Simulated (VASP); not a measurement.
Wanted: the native input for a VASP 6.6.1 run.

* Task: relaxation of volume and atoms at fixed shape
* Functional: PBEsol
* Potentials or basis: VASP PAW PBE potentials, release 64 (Ti_sv)
* Cutoff: 500 eV
* k mesh: 9 × 9 × 5
* Occupations: fermi-dirac, width 0.1 eV
* Spin: no spin polarisation
* Dipole correction: no
* Further INCAR settings: ALGO = Normal; EDIFF = 1e-07; IBRION = 2; EDIFFG = -0.02; NSW = 80; ISIF = 8

The structure of Ti lies in POSCAR:

```
Ti
1.0
    2.9500000000      0.0000000000      0.0000000000
   -1.4750000000      2.5547700000      0.0000000000
    0.0000000000      0.0000000000      4.6800000000
Ti
2
Direct
    0.3333333333      0.6666666667      0.2500000000
    0.6666666667      0.3333333333      0.7500000000
```

These files were run (other wordings do the same):

INCAR

```
PREC = Accurate ; ENCUT = 500
EDIFF = 1E-7 ; ISMEAR = -1
SIGMA = 0.1 ; LREAL = False
LASPH = True ; NELM = 120
ALGO = Normal ; ISIF = 8
LWAVE = False ; LCHARG = False
GGA = PS ; IBRION = 2
NSW = 80 ; EDIFFG = -0.02
GGA_COMPAT = False ; NELMIN = 4
```

KPOINTS

```
regular mesh
0
Gamma
  9 9 5
```

Potentials or basis: VASP PAW PBE potentials, release 64 (Ti_sv).

Command:

```sh
$ cat potpaw_PBE.64/Ti_sv/POTCAR > POTCAR
$ mpirun -np 1 vasp_std > vasp.out
```

Results of the run:

```yaml
Relaxed_volume: 16.70 Å³/atom
Relaxed_cell: a = 2.897 Å, b = 2.897 Å, c = 4.595 Å, α = 90.00°, β = 90.00°, γ = 120.00°
Space_group_after_relaxing_to_0.1_Å: P6_3/mmc (No. 194)
Energy_gained_by_relaxing: 18.1 meV/atom
Ionic_steps: 3
Pressure_after_relaxing: 0.0 GPa
Band_gap_on_the_k_mesh: zero (bands 12 and 13 overlap by 1.09 eV)
```

Caveat: the PAW data sets were made with another functional, which shifts forces and pressure a little.

Wall time 57 s on 1 thread of Intel Xeon 8481C, on a shared host, peak memory 0.16 GiB.
